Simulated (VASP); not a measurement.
# HCl (I4/mmm) in VASP: G0W0 quasiparticle levels with r2SCAN

Aim: the G0W0 quasiparticle levels of HCl with r2SCAN.

All numbers are computed with VASP 6.6.1; they aren't measurements. Logs are shortened: lines on timing, memory, paths and dates and some standing lists are left out, and cuts for length are marked.

### Step 1. The cell of the first run

It takes space group I4/mmm (No. 139, tetragonal). Conventional cell: a = 4.820 Å, b = 4.820 Å, c = 3.061 Å, α = 90.00°, β = 90.00°, γ = 90.00°. H (site symmetry 4/mmm) has 2 Cl at 1.53 Å within 2.0 Å. Within 2.0 Å of Cl (site symmetry 4/mmm) lie 2 H at 1.53 Å.

### Step 2. G0W0 quasiparticle levels, r2SCAN

POSCAR reads:

```
HCl
1.0
    0.0000000000      3.4081898358      3.4083410983
    1.5304107753      0.0000000000      3.4083410983
    1.5304107753      3.4081898358      0.0000000000
H Cl
1 1
Direct
    0.0000000000      0.0000000000      0.0000000000
    0.5000000000      0.5000000000      0.5000000000
```

INCAR.step1 reads:

```
PREC = Accurate ; ENCUT = 500
EDIFF = 1E-8 ; ISMEAR = 0
SIGMA = 0.01 ; LREAL = False
LASPH = True ; NELM = 60
ALGO = Normal ; LWAVE = True
LCHARG = False ; METAGGA = R2SCAN
LMIXTAU = True
```

INCAR.step2 reads:

```
PREC = Accurate ; ENCUT = 500
EDIFF = 1E-8 ; ISMEAR = 0
SIGMA = 0.01 ; LREAL = False
LASPH = True ; NELM = 1
ALGO = Exact ; LWAVE = True
LCHARG = False ; METAGGA = R2SCAN
LMIXTAU = True ; NBANDS = 51
LOPTICS = True ; ISTART = 1
```

INCAR.step3 reads:

```
PREC = Accurate ; ENCUT = 500
EDIFF = 1E-8 ; ISMEAR = 0
SIGMA = 0.01 ; LREAL = False
LASPH = True ; ALGO = EVGW0
LWAVE = False ; LCHARG = False
METAGGA = R2SCAN ; LMIXTAU = True
NELMGW = 1 ; NBANDS = 51
ENCUTGW = 150.0 ; NOMEGA = 48
PRECFOCK = Fast ; ISTART = 1
NBANDSGW = 12
```

KPOINTS reads:

```
Automatic mesh
0
Gamma
  6 6 6
```

Potentials or basis: VASP PAW PBE potentials, release 64 (H_GW, Cl_GW).

Run with:

```console
> cat potpaw_PBE.64/H_GW/POTCAR potpaw_PBE.64/Cl_GW/POTCAR > POTCAR
> cp INCAR.step1 INCAR
> mpirun -np 1 vasp_std > vasp.out
> cp INCAR.step2 INCAR
> mpirun -np 1 vasp_std > vasp.out
> cp INCAR.step3 INCAR
> mpirun -np 1 vasp_std > vasp.out
```

OUTCAR:

```text
PREC = Accurate
   ENCUT = 500
   EDIFF = 1E-8
   ISMEAR = 0
   LREAL = False
   LASPH = True
   METAGGA = R2SCAN
   NELMGW = 1
   ENCUTGW = 150.0
   PRECFOCK = Fast
   ISTART = 1

 ion  position               nearest neighbor table
   1  0.000  0.000  0.000-   2 1.53   2 1.53
   2  0.500  0.500  0.500-   1 1.53   1 1.53

  LATTYP: Found a face centered orthorhombic cell.
 ALAT       =     3.0608215506
 B/A-ratio  =     2.2269771559
 C/A-ratio  =     2.2270759938

  Lattice vectors:

 A1 = (   0.0000000000,   3.4081898358,   3.4083410983)
 A2 = (   1.5304107753,   0.0000000000,   3.4083410983)
 A3 = (   1.5304107753,   3.4081898358,   0.0000000000)

Analysis of symmetry for initial positions (statically):
=====================================================================
 Subroutine PRICEL returns:
 Original cell was already a primitive cell.

 Routine SETGRP: Setting up the symmetry group for a
 face centered orthorhombic supercell.

 Subroutine GETGRP returns: Found  8 space group operations
 (whereof  8 operations were pure point group operations)
 out of a pool of  8 trial point group operations.

The static configuration has the point symmetry D_2h.

Analysis of symmetry for dynamics (positions and initial velocities):
=====================================================================
 Subroutine PRICEL returns:
 Original cell was already a primitive cell.

 Routine SETGRP: Setting up the symmetry group for a
 face centered orthorhombic supercell.

 Subroutine GETGRP returns: Found  8 space group operations
 (whereof  8 operations were pure point group operations)
 out of a pool of  8 trial point group operations.

The dynamic configuration has the point symmetry D_2h.

 Subroutine INISYM returns: Found  8 space group operations
 (whereof  8 operations are pure point group operations),
 and found     1 'primitive' translations

----------------------------------------------------------------------------------------

                                     Primitive cell

  volume of cell :      35.5553

  direct lattice vectors                    reciprocal lattice vectors
     0.000000000  3.408189836  3.408341098    -0.326709670  0.146705443  0.146698932
     1.530410775  0.000000000  3.408341098     0.326709670 -0.146705443  0.146698932
     1.530410775  3.408189836  0.000000000     0.326709670  0.146705443 -0.146698932

  length of vectors
     4.820015249  3.736167312  3.736029322     0.387017148  0.387017148  0.387017148

  position of ions in fractional coordinates (direct lattice)
     0.000000000  0.000000000  0.000000000
     0.500000000  0.500000000  0.500000000

  ion indices of the primitive-cell ions
   primitive index   ion index
                 1           1
                 2           2

----------------------------------------------------------------------------------------

 KPOINTS: Automatic mesh

Automatic generation of k-mesh.
 Grid dimensions read from file:
 generate k-points for:    6    6    6

 Generating k-lattice:

  Cartesian coordinates                     Fractional coordinates (reciprocal lattice)
    -0.054451612  0.024450907  0.024449822     0.166666667  0.000000000  0.000000000
     0.054451612 -0.024450907  0.024449822     0.000000000  0.166666667  0.000000000
     0.054451612  0.024450907 -0.024449822    -0.000000000 -0.000000000  0.166666667

  Length of vectors
     0.064502858  0.064502858  0.064502858

  Shift w.r.t. Gamma in fractional coordinates (k-lattice)
     0.000000000  0.000000000  0.000000000

 Subroutine IBZKPT returns following result:
 ===========================================

 Found     46 irreducible k-points:

 Following reciprocal coordinates:
            Coordinates               Weight
  0.000000  0.000000  0.000000      1.000000
  0.166667  0.000000  0.000000      8.000000
  0.333333 -0.000000  0.000000      8.000000
  0.500000  0.000000  0.000000      4.000000
  0.166667  0.166667  0.000000      2.000000
  0.333333  0.166667  0.000000      8.000000
[... 16 lines left out ...]
 -0.166667  0.166667  0.166667      8.000000
  0.500000  0.333333  0.166667      4.000000
 [... further k-points ...]
   k-points           NKPTS =     46   k-points in BZ     NKDIM =    216   number of bands    NBANDS=     51
   number of dos      NEDOS =    301   number of ions     NIONS =      2
   total plane-waves  NPLWV =  28224
   dimension x,y,z NGX =    36 NGY =   28 NGZ =   28
   dimension x,y,z NGXF=    72 NGYF=   56 NGZF=   56
   ions per type =               1   1
   NGX,Y,Z   is equivalent  to a cutoff of  12.42, 12.46, 12.46 a.u.
   NGXF,Y,Z  is equivalent  to a cutoff of  24.83, 24.92, 24.92 a.u.
 SYSTEM =  unknown system
   PREC   = accura    normal or accurate (medium, high low for compatibility)
   ISTART =      1    job   : 0-new  1-cont  2-samecut
   ICHARG =      0    charge: 1-file 2-atom 10-const
   ISPIN  =      1    spin polarized calculation?
   LNONCOLLINEAR =      F non collinear calculations
   LSORBIT =      F    spin-orbit coupling
   LASPH  =      T    aspherical Exc in radial PAW
   ENCUT  =  500.0 eV  36.75 Ry    6.06 a.u.   8.79  6.81  6.81*2*pi/ulx,y,z
   NELM   =     60;   NELMIN=  2; NELMDL=  0     # of ELM steps
   EDIFF  = 0.1E-07   stopping-criterion for ELM
   LREAL  =      F    real-space projection
   EDIFFG = 0.1E-06   stopping-criterion for IOM
   NSW    =      0    number of steps for IOM
   IBRION =     -1    ionic relax: 0-MD 1-quasi-New 2-CG
   NFREE  =      0    steps in history (QN), initial steepest desc. (CG)
   ISIF   =      0    stress and relaxation
   ISYM   =      3    0-nonsym 1-usesym 2-fastsym
   POTIM  = 0.5000    time-step for ionic-motion
   TEBEG  =    0.0;   TEEND  =   0.0 temperature during run
   PSTRESS=    0.0 pullay stress
   NELECT =       8.0000    total number of electrons
   NUPDOWN=      -1.0000    fix difference up-down
   EMIN   =  10.00;   EMAX   =-10.00  energy-range for DOS
   EFERMI =   0.00;   METHOD = LEGACY
   ISMEAR =     0;   SIGMA  =   0.01  broadening in eV -4-tet -1-fermi 0-gaus
   EFERMI_NEDOS =   21; number of points for ismear=-14 and -15
   IALGO  =     38    algorithm
   IMIX   =      4    mixing-type and parameters
     AMIX     =   0.40;   BMIX     =  1.00
     AMIX_MAG =   1.60;   BMIX_MAG =  1.00
  volume/ion in A,a.u.               =      17.78       119.97
  Fermi-wavevector in a.u.,A,eV,Ry     =   0.995718  1.881635 13.489567  0.991455
  Thomas-Fermi vector in A             =   2.127758
   LORBIT       =      0    0 simple, 1 ext, 2 COOP (PROOUT), +10 PAW based schemes
   METAGGA = R2SCAN    functional components
   LHFCALC =     T    Hartree Fock is set to
   PRECFOCK=fast      Normal, Fast or Accurate (Low or Medium for compatibility)
   ENCUT4O =  -1.0   cutoff for four orbital integrals eV
   NKREDX  =     1    reduce k-point grid by
   NKREDY  =     1    reduce k-point grid by
   NKREDZ  =     1    reduce k-point grid by
   AEXX    =    1.0000 exact exchange contribution
   HFSCREEN=    0.0000 screening length (either q_TF or 0.3 A-1)
   HFSCREENC=   0.0000 screening length for correlation (either q_TF or 0.3 A-1)
   ENCUTFOCK=  -1.0 apply spherical cutoff to Coloumb kernel
   IVDW    =     0    specifies the selected vdW correction
   LEPSILON=     F    determine dielectric tensor
   LRPA    =     F    only Hartree local field effects (RPA)
   LRPAFORCE           =     F    calculate RPA forces
   ENCUTGW             = 150.0    cutoff for response function in eV
   ENCUTGWSOFT         = 120.0    soft cutoff for Coulomb kernel in GW response function in eV
   ENCUTLF             =  -1.0    cutoff for local field effects
   NELMGW              =     1    number of iterations in solving QP/BSE equation
   NELMHF              =     1    number of iterations in the inner HF iteration
   NKREDLFX            =     1    NKREDLFY  =   1   NKREDLFZ  =   1
 non-spin polarized calculation
 Gauss-broadening in eV      SIGMA  =   0.01
  energy-cutoff  :      500.00
  volume of cell :       35.56
 maximum number of plane-waves:       926
  NGX = 20; NGY = 16; NGZ = 16
   NGX = 17   NGY = 13   NGZ = 13
 maximum number of plane-waves:       156

 QP shifts <psi_nk| G(iteration)W_0 |psi_nk>: iteration 1
 for sc-GW calculations column KS-energies equals QP-energies in previous step
 and V_xc(KS)=  KS-energies - (<T + V_ion + V_H > + <T+V_H+V_ion>^1  + <V_x>^1)

 k-point   1 :       0.0000    0.0000    0.0000
  band No.  KS-energies  QP-energies   sigma(KS)   V_xc(KS)     V^pw_x(r,r')   Z            occupation Imag(sigma)

      1     -17.9078     -18.1263     -16.1223     -15.7972     -24.2342       0.6719       2.0000       1.3324
      2      -2.9412      -3.5788     -16.5909     -15.8108     -18.3164       0.8173       2.0000       0.0460
      3      -2.8410      -3.9810     -16.2667     -14.8275     -19.0557       0.7921       2.0000       0.0876
      4      -2.8410      -3.9810     -16.2667     -14.8275     -19.0557       0.7921       2.0000       0.0876
      5       0.9009       2.2609     -11.6750     -13.3500      -9.0098       0.8120       0.0000      -0.0588
      6       5.2115       5.4225      -5.9508      -6.1975      -2.7213       0.8547       0.0000      -0.0707
      7       9.1664       9.9839      -7.2414      -8.2122      -3.8233       0.8421       0.0000      -0.0782
      8      14.3250      15.7170      -9.2374     -11.0047      -4.7734       0.7876       0.0000      -0.1741
      9      14.3250      15.7170      -9.2374     -11.0047      -4.7734       0.7876       0.0000      -0.1741
     10      15.2699      16.8765      -9.4568     -11.4575      -5.1242       0.8031       0.0000      -0.2262
     11      16.5570      16.5376      -6.6221      -6.5975      -2.0579       0.7908       0.0000      -0.3587
     12      16.5570      16.5376      -6.6221      -6.5975      -2.0579       0.7908       0.0000      -0.3587

 k-point   2 :       0.1667    0.0000    0.0000
  band No.  KS-energies  QP-energies   sigma(KS)   V_xc(KS)     V^pw_x(r,r')   Z            occupation Imag(sigma)

      1     -17.5423     -17.8049     -16.2703     -15.8911     -24.2313       0.6926       2.0000       1.3075
      2      -5.7011      -6.4326     -15.9213     -14.9935     -18.3116       0.7884       2.0000       0.1106
      3      -2.8959      -4.0532     -16.1143     -14.6511     -18.8883       0.7910       2.0000       0.0882
      4      -2.8431      -3.9930     -16.2282     -14.7747     -19.0112       0.7911       2.0000       0.0879
      5       4.2431       5.5890     -11.8910     -13.6002      -8.5150       0.7875       0.0000      -0.1227
      6       6.1063       6.3958      -6.5768      -6.9195      -3.2367       0.8449       0.0000      -0.0791
      7       9.5982      10.4348      -7.4097      -8.4102      -3.9076       0.8363       0.0000      -0.0848
      8      11.5913      12.5467      -7.9081      -9.0857      -3.8816       0.8114       0.0000      -0.1343
      9      11.9274      12.9405      -8.1050      -9.3589      -4.0293       0.8079       0.0000      -0.1393
     10      14.5420      15.9347      -8.7878     -10.5121      -4.6284       0.8077       0.0000      -0.1855
     11      18.3049      18.3120      -5.6547      -5.6631      -1.4827       0.8343       0.0000      -0.3772
     12      19.5806      19.8478      -7.1950      -7.5307      -2.4648       0.7960       0.0000      -0.4858
[... 324 lines left out ...]
      1     -15.9291     -16.0894     -16.8015     -16.5691     -24.5500       0.6900       2.0000       1.1385
      2     -10.3083     -11.2146     -15.3260     -14.1185     -19.2698       0.7506       2.0000       0.2503
      3      -2.8483      -4.0374     -16.1251     -14.6234     -18.8910       0.7918       2.0000       0.0869
      4      -2.8209      -4.0070     -16.1689     -14.6730     -18.9350       0.7929       2.0000       0.0867
      5       7.4856       8.1864      -6.9944      -7.8266      -3.5412       0.8420       0.0000      -0.0827
      6       8.1517       9.0703      -7.6880      -8.7881      -4.1170       0.8350       0.0000      -0.0886
      7       9.8374      10.3043      -6.4195      -6.9790      -2.8099       0.8345       0.0000      -0.1022
      8      10.6905      11.3797      -6.5877      -7.4144      -2.9846       0.8337       0.0000      -0.1026
      9      13.1770      14.2355      -8.0933      -9.3966      -4.0988       0.8121       0.0000      -0.1338
     10      13.9616      14.4374     -13.2066     -13.9277      -6.2784       0.6597       0.0000      -0.9149
     11      17.5532      18.7457     -10.1138     -11.5074      -4.7897       0.8557       0.0000      -1.0233
     12      19.0689      20.1103      -8.6947      -9.9273      -3.7765       0.8448       0.0000      -0.7195

 k-point  24 :       0.5000    0.3333    0.1667
  band No.  KS-energies  QP-energies   sigma(KS)   V_xc(KS)     V^pw_x(r,r')   Z            occupation Imag(sigma)

      1     -17.6707     -17.8832     -16.3228     -16.0086     -24.3607       0.6765       2.0000       1.2720
      2      -4.2765      -5.6219     -14.9924     -13.2812     -17.9604       0.7863       2.0000       0.1104
      3      -3.1950      -4.3904     -15.9328     -14.4229     -18.7609       0.7917       2.0000       0.0926
      4      -3.0869      -3.7471     -16.4871     -15.6783     -18.2375       0.8162       2.0000       0.0466
      5       0.6525       1.9793     -11.5417     -13.1662      -8.9342       0.8167       0.0000      -0.0573
      6       7.7698       8.1807      -6.6935      -7.1822      -3.3543       0.8407       0.0000      -0.0841
      7      10.2220      10.9330      -7.3463      -8.2026      -3.7494       0.8303       0.0000      -0.0970
      8      12.2412      13.0601      -7.7297      -8.7326      -3.8527       0.8165       0.0000      -0.1314
      9      14.2818      15.5961      -8.9654     -10.6256      -4.5542       0.7917       0.0000      -0.1732
     10      15.7574      17.2354      -9.9519     -11.8847      -5.0979       0.7647       0.0000      -0.2455
     11      17.5409      17.9243      -7.2703      -7.7460      -2.6460       0.8060       0.0000      -0.4163
     12      18.1573      18.4812      -7.3038      -7.7055      -2.5518       0.8061       0.0000      -0.4867

 [... further k-points ...]
```

It took 15 min on 1 thread of Intel Xeon Platinum 8488C (Sapphire Rapids), shared host; peak memory 0.87 GiB.

Results:

```yaml
Quasiparticle_gap: 5.34 eV
Least_direct_quasiparticle_gap: 5.60 eV
Band_gap_of_the_starting_levels_on_the_mesh: 2.96 eV
Least_direct_gap_of_the_starting_levels_on_the_mesh: 3.31 eV
```

Caveat: the k points lie up to 0.41 Å⁻¹ apart; bands, screening cutoff and mesh are small and nothing is extrapolated, so the quasiparticle values aren't converged.
